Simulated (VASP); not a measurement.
Li:

```
CELL_PARAMETERS angstrom
-1.75465 1.75465 1.75465
1.75465 -1.75465 1.75465
1.75465 1.75465 -1.75465
ATOMIC_POSITIONS crystal
Li 0.00000 0.00000 0.00000
```

- Program: VASP 6.6.1
- Task: relaxation of volume and atoms at fixed shape
- Functional: PBE
- Potentials or basis: VASP PAW PBE potentials, release 64 (Li_sv)
- Cutoff: 750 eV
- k mesh: 8 × 8 × 8
- Occupations: fermi-dirac, width 0.05 eV
- Spin: no spin polarisation

At the start: pressure -0.9 GPa; volume 21.61 Å³/atom.

Problem. How do energy, volume and symmetry change on relaxing?

Solution. Over 3 steps the energy falls by 4.0 meV/atom and the volume is 20.34 Å³/atom (-5.9 %); space group Im-3m (No. 229, to 0.1 Å) before and after.

The path:
```tsv
step	energy change (eV)	largest force (eV/Å)	pressure (GPa)	volume (Å³)
1	0.0000	0.0000	-0.88	21.61
2	-0.0018	0.0000	-0.67	21.24
3	-0.0040	0.0000	-0.09	20.34
```

Final structure:
```
CELL_PARAMETERS angstrom
-1.71954 1.71954 1.71954
1.71954 -1.71954 1.71954
1.71954 1.71954 -1.71954
ATOMIC_POSITIONS crystal
Li 0.00000 0.00000 0.00000
```

The PBE cell relaxation behind this took 12 s on one MPI rank of Intel Xeon (Emerald Rapids). Launch command: `mpirun -np 1 vasp_std > vasp.out`. The host was shared, so the time is rough.
